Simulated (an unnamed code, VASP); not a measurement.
Two plane-wave programs on ZrNbGe2

```
Zr Nb Ge
1.0
     1.88912    1.09068    6.24044
    -1.88912    1.09068    6.24044
     0.00000   -2.18137    6.24044
Zr Nb Ge
1 1 2
Direct
  0.00000 0.00000 0.00000
  0.50000 0.50000 0.50000
  0.24632 0.24632 0.24632
  0.75368 0.75368 0.75368
```

Change from the starting cell: species swapped into the RbCeTe2 type (R-3m, No. 166).

Alike in both runs: functional PBE; k mesh 12 × 12 × 12; occupations gaussian, width 0.1 eV; no spin polarisation.

The unnamed code relaxed the structure, and its values are those at the end. VASP's run is a single point on that final structure, the one shown.

```csv
,VASP,unnamed code
version,VASP 6.6.1,unnamed code
potentials or method,"VASP PAW PBE potentials, release 64 (Zr_sv, Nb_sv, Ge_d)","scalar-relativistic, plane waves, PAW"
plane-wave cutoff (eV),520,420
valence electrons in the cell,53,53
```

VASP gave:

* gap on the k mesh at the Fermi level (eV): none
* pressure (GPa): 0.0
* rms of the force components (eV/Å): 0.005

Problem. Estimate the unnamed code's values.

Solution. gap on the k mesh at the Fermi level (eV): none; pressure (GPa): 0.0; rms of the force components (eV/Å): 0.000.

A gap of «none» marks a metal or a gap that the smearing closes.

Cost of the runs:

- unnamed code: 236 s of wall time on 1 thread of an Intel Xeon at 2.5 GHz (Skylake/Cascade Lake), started by `dft run input.yaml --threads 1 --pin off --max-ram 2560MiB --backend cpu --events-out ev --progress --plain --runs-dir out`.

Each time is that of a single run on a host shared with other jobs, which can slow it. The unnamed code's time covers its whole relaxation, of 5 steps. The unnamed code was a development build.
